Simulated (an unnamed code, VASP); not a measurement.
**One calculation of SiC, two programs**

File INCAR:

```
ALGO     = Normal         # electronic algorithm
EDIFF    = 1E-6           # SCF threshold, eV
EDIFFG   = -0.04          # ionic threshold
ENCUT    = 600            # plane-wave cutoff, eV
GGA      = PE             # functional
IBRION   = 2              # ionic algorithm
ISIF     = 3              # what is computed and relaxed
ISMEAR   = 0              # smearing method
LASPH    = True           # aspherical terms in the spheres
LCHARG   = False          # write CHGCAR
LREAL    = False          # projectors in reciprocal space
LWAVE    = False          # write WAVECAR
NELM     = 80             # most SCF steps
NSW      = 90             # ionic steps
PREC     = Accurate       # precision mode
SIGMA    = 0.1            # smearing width, eV
```

KPOINTS

```
k-points
0
Gamma
  6 6 6
```

Contents of POSCAR:

```
SiC
1.0
    2.9942280100      0.0000000000      0.0000000000
   -1.4971140000      2.5930775200      0.0000000000
    0.0000000000      0.0000000000      2.9204160900
Si C
1 1
Direct
    0.0000000000      0.0000000000      0.0000000000
    0.6666666700      0.3333333300      0.5000000000
```

Input for the unnamed code:

```yaml
crystal:
  lattice:
    - [2.99422801, 0.0, 0.0]
    - [-1.497114, 2.59307752, 0.0]
    - [0.0, 0.0, 2.92041609]
  atoms:
    - { symbol: Si, position: [0.0, 0.0, 0.0] }
    - { symbol: C, position: [0.66666667, 0.33333333, 0.5] }
basis:
  ecutwfc: 420
kpoints:
  mp_grid: { grid: [6, 6, 6] }
hamiltonian:
  xc: pbe
scf:
  occupations: { method: gaussian, width: 0.1 }
  lower_state_search: "off"
output:
  forces: true
  stress: true
  eigenvalues: true
relax:
  adjacent_minimum: "off"
  f_tol: 0.04
  max_steps: 70
  cell: { stress_tol: 0.4 }
```

Change from the starting cell: species swapped into the WC type (P-6m2, No. 187).

Alike in both runs: task relaxation of cell and atoms; functional PBE; k mesh 6 × 6 × 6; occupations gaussian, width 0.1 eV; no spin polarisation.

|  | VASP | unnamed code |
| --- | --- | --- |
| version | VASP 6.6.1 | unnamed code |
| potentials or method | VASP PAW PBE potentials, release 64 (Si, C), cutoff 600 eV | scalar-relativistic, plane waves, PAW |
| valence electrons in the cell | 8 | 8 |

|  | VASP | unnamed code | unnamed code less VASP |
| --- | --- | --- | --- |
| gap on the k mesh at the Fermi level, each at its own relaxed structure (eV) | none | none | - |
| relaxed volume (Å³/atom) | 9.10 | 9.10 | +0.001 |
| relaxed cell length with the largest relative difference (Å) | 2.559 | 2.559 | -0.0007 |

A gap of «none» marks a metal or a gap that the smearing closes.

The k mesh is coarse, so the values compare programs but aren't converged. Noted on VASP's run: the volume moved by over 15 %.

Time and hardware:

- unnamed code: 6.1 s of wall time on 1 thread of an Arm Neoverse V2, started by `dft run input.yaml --threads 1 --pin off --max-ram 2560MiB --backend cpu --events-out ev --progress --plain --runs-dir out`.

Each time is that of a single run on a host shared with other jobs, which can slow it. The unnamed code's time covers its whole relaxation, of 9 steps. The unnamed code was a development build.
